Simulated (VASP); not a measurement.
# NiO (Fm-3m) in VASP: further runs

The runs below take NiO through single point, with r2SCAN.

Program: VASP 6.6.1. These are calculated values, not measurements. Logs are shortened: lines on timing, memory, paths and dates and some standing lists are left out, and cuts for length are marked.

### 1 The cell of the first run

The structure is cubic, space group Fm-3m (No. 225). The conventional cell has a = 4.170 Å, b = 4.170 Å, c = 4.170 Å, α = 90.00°, β = 90.00°, γ = 90.00°. Within 2.8 Å of Ni (site symmetry m-3m) lie 6 O at 2.08 Å. Within 2.8 Å of O (site symmetry m-3m) lie 6 Ni at 2.08 Å.

### 2 Single point, r2SCAN

Contents of POSCAR:

```
NiO
1.0
    0.0000000000      2.0850000000      2.0850000000
    2.0850000000      0.0000000000      2.0850000000
    2.0850000000      2.0850000000      0.0000000000
Ni O
1 1
Direct
    0.0370000000      0.0185000000      0.0123333333
    0.5370000000      0.5185000000      0.5123333333
```

Contents of INCAR.step1:

```
ALGO = Normal
EDIFF = 1E-5
ENCUT = 660
GGA = PE
GGA_COMPAT = False
ISMEAR = -1
LASPH = True
LCHARG = False
LREAL = False
LWAVE = True
NBANDS = 15
NELM = 120
PREC = Accurate
SIGMA = 0.1
```

Contents of INCAR.step2:

```
ALGO = Normal
EDIFF = 1E-6
ENCUT = 660
GGA_COMPAT = False
ISIF = 2
ISMEAR = -1
ISTART = 1
LASPH = True
LCHARG = True
LELF = True
LMIXTAU = True
LREAL = False
LVHAR = True
LWAVE = False
METAGGA = R2SCAN
NBANDS = 15
NELM = 120
PREC = Accurate
SIGMA = 0.1
```

Contents of KPOINTS:

```
k-points
0
Gamma
  2 2 2
```

Potentials or basis: VASP PAW PBE potentials, release 64 (Ni, O).

Command:

```bash
$ cat potpaw_PBE.64/Ni/POTCAR potpaw_PBE.64/O/POTCAR > POTCAR
$ cp INCAR.step1 INCAR
$ mpirun -np 1 vasp_std > vasp.out
$ cp INCAR.step2 INCAR
$ mpirun -np 1 vasp_std > vasp.out
```

OUTCAR:

```text
EDIFF = 1E-6
   ENCUT = 660
   ISIF = 2
   ISMEAR = -1
   ISTART = 1
   LASPH = True
   LREAL = False
   METAGGA = R2SCAN
   NELM = 120
   PREC = Accurate

 ion  position               nearest neighbor table
   1  0.037  0.019  0.012-   2 2.08   2 2.08   2 2.08   2 2.08   2 2.08   2 2.08
   2  0.537  0.519  0.512-   1 2.08   1 2.08   1 2.08   1 2.08   1 2.08   1 2.08

  LATTYP: Found a face centered cubic cell.
 ALAT       =     4.1700000000

  Lattice vectors:

 A1 = (   0.0000000000,   2.0850000000,   2.0850000000)
 A2 = (   2.0850000000,   0.0000000000,   2.0850000000)
 A3 = (   2.0850000000,   2.0850000000,   0.0000000000)

Analysis of symmetry for initial positions (statically):
=====================================================================
 Subroutine PRICEL returns:
 Original cell was already a primitive cell.

 Routine SETGRP: Setting up the symmetry group for a
 face centered cubic supercell.

 Subroutine GETGRP returns: Found 48 space group operations
 (whereof  1 operations were pure point group operations)
 out of a pool of 48 trial point group operations.

The static configuration has the point symmetry C_1 .
 The point group associated with its full space group is O_h .

Analysis of symmetry for dynamics (positions and initial velocities):
=====================================================================
 Subroutine PRICEL returns:
 Original cell was already a primitive cell.

 Routine SETGRP: Setting up the symmetry group for a
 face centered cubic supercell.

 Subroutine GETGRP returns: Found 48 space group operations
 (whereof  1 operations were pure point group operations)
 out of a pool of 48 trial point group operations.

The dynamic configuration has the point symmetry C_1 .
 The point group associated with its full space group is O_h .

 Subroutine INISYM returns: Found 48 space group operations
 (whereof  1 operations are pure point group operations),
 and found     1 'primitive' translations

----------------------------------------------------------------------------------------

                                     Primitive cell

  volume of cell :      18.1279

  direct lattice vectors                    reciprocal lattice vectors
     0.000000000  2.085000000  2.085000000    -0.239808153  0.239808153  0.239808153
     2.085000000  0.000000000  2.085000000     0.239808153 -0.239808153  0.239808153
     2.085000000  2.085000000  0.000000000     0.239808153  0.239808153 -0.239808153

  length of vectors
     2.948635278  2.948635278  2.948635278     0.415359906  0.415359906  0.415359906

  position of ions in fractional coordinates (direct lattice)
     0.037000000  0.018500000  0.012333333
     0.537000000  0.518500000  0.512333333

  ion indices of the primitive-cell ions
   primitive index   ion index
                 1           1
                 2           2

----------------------------------------------------------------------------------------

 KPOINTS: k-points

Automatic generation of k-mesh.
 Grid dimensions read from file:
 generate k-points for:    2    2    2

 Generating k-lattice:

  Cartesian coordinates                     Fractional coordinates (reciprocal lattice)
    -0.119904077  0.119904077  0.119904077     0.500000000  0.000000000  0.000000000
     0.119904077 -0.119904077  0.119904077     0.000000000  0.500000000  0.000000000
     0.119904077  0.119904077 -0.119904077     0.000000000  0.000000000  0.500000000

  Length of vectors
     0.207679953  0.207679953  0.207679953

  Shift w.r.t. Gamma in fractional coordinates (k-lattice)
     0.000000000  0.000000000  0.000000000

 Subroutine IBZKPT returns following result:
 ===========================================

 Found      3 irreducible k-points:

 Following reciprocal coordinates:
            Coordinates               Weight
  0.000000  0.000000  0.000000      1.000000
  0.500000  0.000000  0.000000      4.000000
  0.500000  0.500000  0.000000      3.000000
   k-points           NKPTS =      3   k-points in BZ     NKDIM =      3   number of bands    NBANDS=     15
   number of dos      NEDOS =    301   number of ions     NIONS =      2
   total plane-waves  NPLWV =  21952
   dimension x,y,z NGX =    28 NGY =   28 NGZ =   28
   dimension x,y,z NGXF=    56 NGYF=   56 NGZF=   56
   ions per type =               1   1
   NGX,Y,Z   is equivalent  to a cutoff of  15.79, 15.79, 15.79 a.u.
   NGXF,Y,Z  is equivalent  to a cutoff of  31.57, 31.57, 31.57 a.u.
 SYSTEM =  unknown system
   PREC   = accura    normal or accurate (medium, high low for compatibility)
   ISTART =      1    job   : 0-new  1-cont  2-samecut
   ICHARG =      0    charge: 1-file 2-atom 10-const
   ISPIN  =      1    spin polarized calculation?
   LNONCOLLINEAR =      F non collinear calculations
   LSORBIT =      F    spin-orbit coupling
   LASPH  =      T    aspherical Exc in radial PAW
   ENCUT  =  660.0 eV  48.51 Ry    6.96 a.u.   6.18  6.18  6.18*2*pi/ulx,y,z
   NELM   =    120;   NELMIN=  2; NELMDL=  0     # of ELM steps
   EDIFF  = 0.1E-05   stopping-criterion for ELM
   LREAL  =      F    real-space projection
   EDIFFG = 0.1E-04   stopping-criterion for IOM
   NSW    =      0    number of steps for IOM
   IBRION =     -1    ionic relax: 0-MD 1-quasi-New 2-CG
   NFREE  =      0    steps in history (QN), initial steepest desc. (CG)
   ISIF   =      2    stress and relaxation
   ISYM   =      2    0-nonsym 1-usesym 2-fastsym
   POTIM  = 0.5000    time-step for ionic-motion
   TEBEG  =    0.0;   TEEND  =   0.0 temperature during run
   PSTRESS=    0.0 pullay stress
   NELECT =      16.0000    total number of electrons
   NUPDOWN=      -1.0000    fix difference up-down
   EMIN   =  10.00;   EMAX   =-10.00  energy-range for DOS
   EFERMI =   0.00;   METHOD = LEGACY
   ISMEAR =    -1;   SIGMA  =   0.10  broadening in eV -4-tet -1-fermi 0-gaus
   EFERMI_NEDOS =   21; number of points for ismear=-14 and -15
   IALGO  =     38    algorithm
   IMIX   =      4    mixing-type and parameters
     AMIX     =   0.40;   BMIX     =  1.00
     AMIX_MAG =   1.60;   BMIX_MAG =  1.00
  volume/ion in A,a.u.               =       9.06        61.17
  Fermi-wavevector in a.u.,A,eV,Ry     =   1.570358  2.967547 33.552312  2.466025
  Thomas-Fermi vector in A             =   2.672104
   LORBIT       =      0    0 simple, 1 ext, 2 COOP (PROOUT), +10 PAW based schemes
   METAGGA = R2SCAN    functional components
   LHFCALC =     F    Hartree Fock is set to
   AEXX    =    0.0000 exact exchange contribution
   IVDW    =     0    specifies the selected vdW correction
   LEPSILON=     F    determine dielectric tensor
   LRPA    =     F    only Hartree local field effects (RPA)
 non-spin polarized calculation
  energy-cutoff  :      660.00
  volume of cell :       18.13
 maximum number of plane-waves:       725
 NGX is ok and might be reduce to    28
   NGX = 13   NGY = 13   NGZ = 13

 number of electron      15.9999998 magnetization

 Free energy of the ion-electron system (eV)
  ---------------------------------------------------
  ext. energy  EPLUGINS =         0.00000000
  ---------------------------------------------------
  free energy    TOTEN  =       -19.64538301 eV

  energy without entropy =      -19.64510905  energy(sigma->0) =      -19.64524603

 E-fermi :   8.4997     XC(G=0): -13.3896

 val. band max:        7.6341809178   @ k =   0.5000   0.5000   0.0000
 cond. band min:       9.4606408533   @ k =   0.5000   0.0000   0.0000
 fundamental gap:      1.8264599356
 Fermi energy:         8.4996802287

 k-point     1 :       0.0000    0.0000    0.0000
  band No.  band energies     occupation
      1     -13.8717      2.00000
      2       4.4116      2.00000
      3       4.4116      2.00000
      4       4.4116      2.00000
      5       5.9862      2.00000
      6       5.9863      2.00000
      7       5.9863      2.00000
      8       6.6958      2.00000
      9       6.6958      2.00000
     10       9.9646      0.00000
     11      26.4100      0.00000
     12      27.6468      0.00000
     13      27.6469      0.00000
     14      27.6469      0.00000
     15      31.6156      0.00000

 k-point     2 :       0.5000    0.0000    0.0000
  band No.  band energies     occupation
      1     -12.5673      2.00000
      2      -0.6330      2.00000
      3       2.1887      2.00000
      4       2.1887      2.00000
      5       6.8358      2.00000
      6       6.8359      2.00000
      7       7.1799      2.00000
      8       9.4606      0.00013
      9       9.4606      0.00013
     10      14.0640      0.00000
     11      18.7139      0.00000
     12      22.8149      0.00000
     13      22.8149      0.00000
     14      30.2852      0.00000
     15      34.9399      0.00000

 k-point     3 :       0.5000    0.5000    0.0000
  band No.  band energies     occupation
      1     -12.5038      2.00000
      2       0.5594      2.00000
      3       3.1212      2.00000
      4       3.1212      2.00000
      5       5.0262      2.00000
      6       7.0745      2.00000
      7       7.0746      2.00000
      8       7.1022      2.00000
      9       7.6342      1.99965
     10      14.8980      0.00000
     11      19.2117      0.00000
     12      20.8463      0.00000
     13      25.6348      0.00000
     14      25.6348      0.00000
     15      37.7943      0.00000

------------------------ aborting loop because EDIFF is reached ----------------------------------------

  FORCE on cell =-STRESS in cart. coord.  units (eV):
  Direction    XX          YY          ZZ          XY          YZ          ZX
  --------------------------------------------------------------------------------------
  -------------------------------------------------------------------------------------
  Total       -1.8363279     -1.8363279     -1.8363279      0.0000000     -0.0000000      0.0000000
  in kB     -162.2978054   -162.2978054   -162.2978054      0.0000000     -0.0000000      0.0000000
  external PRESSURE =    -162.2978054 kB  Pullay stress =       0.0000000 kB

 VOLUME and BASIS-vectors are now :
 -----------------------------------------------------------------------------
  energy-cutoff  :      660.00
  volume of cell :       18.13
      direct lattice vectors                 reciprocal lattice vectors
     0.000000000  2.085000000  2.085000000    -0.239808153  0.239808153  0.239808153
     2.085000000  0.000000000  2.085000000     0.239808153 -0.239808153  0.239808153
     2.085000000  2.085000000  0.000000000     0.239808153  0.239808153 -0.239808153

 POSITION                                       TOTAL-FORCE (eV/Angst)
 -----------------------------------------------------------------------------------
      0.06429      0.10286      0.11572         0.000000     -0.000000      0.000000
      2.14929      2.18786      2.20072        -0.000000      0.000000     -0.000000
 -----------------------------------------------------------------------------------
    total drift:                               -0.000793     -0.000716      0.000364

  FREE ENERGIE OF THE ION-ELECTRON SYSTEM (eV)
  ---------------------------------------------------
  free  energy   TOTEN  =       -19.6453830082 eV

  energy  without entropy=      -19.6451090549  energy(sigma->0) =      -19.64524603
```

Run time: 47 s. Hardware: 1 thread of Intel Xeon 8259CL, shared host; peak memory 0.16 GiB.

Results:

```yaml
Free_energy: -19.6454 eV
Pressure: -16.2 GPa
Band_gap_on_the_k_mesh: zero (band 8 reaches 9.46 eV, above the bottom of band 9 at 6.70 eV)
```

Levels at points of the mesh, in eV from the Fermi level:
| k point | band 5 | band 6 | band 7 | band 8 | band 9 | band 10 | band 11 | band 12 | band 13 | band 14 |
| --- | --- | --- | --- | --- | --- | --- | --- | --- | --- | --- |
| (0.00, 0.00, 0.00) | -2.51 | -2.51 | -2.51 | -1.80 | -1.80 | 1.46 | 17.91 | 19.15 | 19.15 | 19.15 |
| (0.50, 0.00, 0.00) | -1.66 | -1.66 | -1.32 | 0.96 | 0.96 | 5.56 | 10.21 | 14.32 | 14.32 | 21.79 |
| (0.50, 0.50, 0.00) | -3.47 | -1.43 | -1.43 | -1.40 | -0.87 | 6.40 | 10.71 | 12.35 | 17.14 | 17.14 |

Caveat: the k points lie up to 1.30 Å⁻¹ apart; the PAW data sets were made with another functional, which shifts forces and pressure a little; the run has no spin polarisation; semilocal functionals often make such compounds metallic where correlation or magnetic order opens a gap, which also shifts bond lengths. Spin polarisation is off, so any magnetic state and its effect on volume and gap are missing.

### 3 Single point, r2SCAN, collinear spin, ferromagnetic start

POSCAR is that of step 2.

Contents of INCAR.step1:

```
SYSTEM = NiO
PREC = Accurate
ENCUT = 660
ISMEAR = -1
SIGMA = 0.1
LREAL = .False.
LASPH = .True.
NELM = 200
ISPIN = 2
MAGMOM = 2 0
LMAXMIX = 4
NBANDS = 19
GGA = PE
ALGO = Normal
EDIFF = 1E-5
LWAVE = .True.
LCHARG = .False.
GGA_COMPAT = .False.
```

Contents of INCAR.step2:

```
SYSTEM = NiO
PREC = Accurate
ENCUT = 660
EDIFF = 1E-6
ISMEAR = -1
SIGMA = 0.1
LREAL = .False.
LASPH = .True.
NELM = 200
ALGO = Normal
ISIF = 2
LWAVE = .False.
LCHARG = .False.
ISPIN = 2
MAGMOM = 2 0
LORBIT = 11
LMAXMIX = 4
METAGGA = R2SCAN
LMIXTAU = .True.
NBANDS = 19
ISTART = 1
GGA_COMPAT = .False.
```

Contents of KPOINTS:

```
Automatic mesh
0
Gamma
  2 2 2
  0 0 0
```

Potentials or basis: VASP PAW PBE potentials, release 64 (Ni, O).

Command:

```bash
$ cat potpaw_PBE.64/Ni/POTCAR potpaw_PBE.64/O/POTCAR > POTCAR
$ cp INCAR.step1 INCAR
$ mpirun -np 1 vasp_std > vasp.out
$ cp INCAR.step2 INCAR
$ mpirun -np 1 vasp_std > vasp.out
```

It took 71 s on 1 thread of Intel Xeon 8259CL, shared host; peak memory 0.18 GiB.

The run converged. Its results:

| Item | Value |
| --- | --- |
| Free energy | -19.6454 eV |
| Pressure | -16.2 GPa |
| Band gap on the k mesh | zero (filled and empty bands overlap) |
| Net moment | 0.00 μB per cell |
| Valence electrons inside the program's atomic spheres | Ni 9.10; O 4.98 |

Levels at points of the mesh, in eV from the Fermi level:
Spin up:
```
           k point  band 6  band 7  band 8  band 9  band 10  band 11  band 12  band 13
(0.00, 0.00, 0.00)   -2.51   -2.51   -1.80   -1.80     1.46    17.91    19.15    19.15
(0.50, 0.00, 0.00)   -1.66   -1.32    0.96    0.96     5.56    10.21    14.32    14.32
(0.50, 0.50, 0.00)   -1.43   -1.43   -1.40   -0.87     6.40    10.71    12.35    17.14
```
Spin down:
```tsv
k point	band 6	band 7	band 8	band 9	band 10	band 11	band 12	band 13
(0.00, 0.00, 0.00)	-2.51	-2.51	-1.80	-1.80	1.46	17.91	19.15	19.15
(0.50, 0.00, 0.00)	-1.66	-1.32	0.96	0.96	5.56	10.21	14.32	14.32
(0.50, 0.50, 0.00)	-1.43	-1.43	-1.40	-0.87	6.40	10.71	12.35	17.14
```

Caveat: the k points lie up to 1.30 Å⁻¹ apart; the starting moments collapsed, and a magnetic state may lie lower; the PAW data sets were made with another functional, which shifts forces and pressure a little; semilocal functionals often make such compounds metallic where correlation or magnetic order opens a gap, which also shifts bond lengths. With open d or f shells a metallic result of r2SCAN can be an artefact of self-interaction; +U or a hybrid may open a gap.
